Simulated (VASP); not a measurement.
Crystal: Fe.

```
Fe
1.0
     2.41537    0.00000    0.00000
     1.20126    2.35867    0.00000
     0.00726   -0.00016    4.27309
Fe
2
Direct
  0.86300 0.77052 0.75000
  0.13700 0.22948 0.25000
```

| Quantity | Value |
| --- | --- |
| Program | VASP 6.6.1 |
| Task | relaxation of cell and atoms |
| Functional | PBEsol |
| Potentials or basis | VASP PAW PBE potentials, release 64 (Fe) |
| Cutoff | 600 eV |
| k mesh | 10 × 8 × 6 |
| Occupations | gaussian, width 0.1 eV |
| Spin | collinear spin, ferromagnetic start |
| Starting moments | [2.81, 2.81] μB |

At the start: pressure -11.6 GPa; volume 12.17 Å³/atom.

Question: How do energy, volume and symmetry change on relaxing?

Answer: Over 40 steps the energy falls by 225.1 meV/atom and the volume is 10.80 Å³/atom (-11.3 %); space group Cmcm (No. 63, to 0.1 Å) before, Im-3m (No. 229, to 0.1 Å); moment 4.14 μB per cell.

The path:
```tsv
step	energy change (eV)	largest force (eV/Å)	pressure (GPa)	volume (Å³)
1	0.0000	0.0838	-11.60	24.34
2	-0.0446	0.0740	7.63	21.37
3	-0.0712	0.0903	0.22	22.47
4	-0.0712	0.0909	-0.01	22.50
5	-0.0720	0.0788	0.00	22.50
6	-0.0731	0.0606	0.09	22.49
7	-0.0737	0.0755	0.02	22.50
8	-0.0750	0.1342	-0.23	22.52
9	-0.0756	0.2661	-0.74	22.57
10	-0.0757	0.2273	-0.60	22.56
11	-0.0759	0.2346	-0.61	22.56
12	-0.0764	0.2561	-0.65	22.56
13	-0.0776	0.2980	-0.77	22.56
14	-0.0804	0.3800	-1.05	22.56
15	-0.0872	0.5269	-1.74	22.55
16	-0.0974	0.7455	-3.01	22.54
17	-0.0975	0.7806	-3.17	22.54
18	-0.0976	0.7638	-3.09	22.54
19	-0.0981	0.7719	-3.12	22.54
20	-0.0994	0.7950	-3.20	22.53
21	-0.1004	0.8362	-3.22	22.51
22	-0.1022	0.8380	-3.16	22.50
23	-0.1075	0.8431	-3.04	22.47
24	-0.1181	0.8524	-2.75	22.41
25	-0.1385	0.8699	-2.03	22.30
26	-0.1736	0.9080	-0.16	22.06
27	-0.2071	0.9861	4.21	21.57
28	-0.2381	0.9376	2.69	21.69
29	-0.2943	0.7600	-1.32	22.05
30	-0.2495	0.4077	-6.13	22.73
31	-0.3001	0.6527	-3.11	22.25
32	-0.3517	0.5286	-3.12	22.12
33	-0.4236	0.1898	-1.58	21.81
34	-0.4277	0.1990	-0.36	21.68
35	-0.4282	0.1766	-0.70	21.71
36	-0.4432	0.1343	-0.13	21.62
37	-0.4486	0.0889	0.83	21.52
38	-0.4497	0.0518	-0.55	21.65
39	-0.4497	0.0485	-0.67	21.66
40	-0.4502	0.0171	-0.09	21.60
```

Final structure:
```cif
data_structure
_symmetry_space_group_name_H-M 'P 1'
_symmetry_Int_Tables_number 1
_cell_length_a 2.4145
_cell_length_b 2.4122
_cell_length_c 3.9324
_cell_angle_alpha 90.017
_cell_angle_beta 89.963
_cell_angle_gamma 70.603
_cell_volume 21.60
loop_
_atom_site_label
_atom_site_type_symbol
_atom_site_fract_x
_atom_site_fract_y
_atom_site_fract_z
_atom_site_occupancy
Fe1 Fe 0.74923 0.74979 0.75001 1
Fe2 Fe 0.25077 0.25021 0.24999 1
```

Caveat: the PAW data sets were made with another functional, which shifts forces and pressure a little.

Timing: the PBEsol cell relaxation behind this (2 atoms in its input) took 36 min of wall time on one MPI rank of Intel Xeon 6975P-C (Granite Rapids). The command was `mpirun -np 1 vasp_std > vasp.out`. The host was shared with other jobs, which can slow a run.
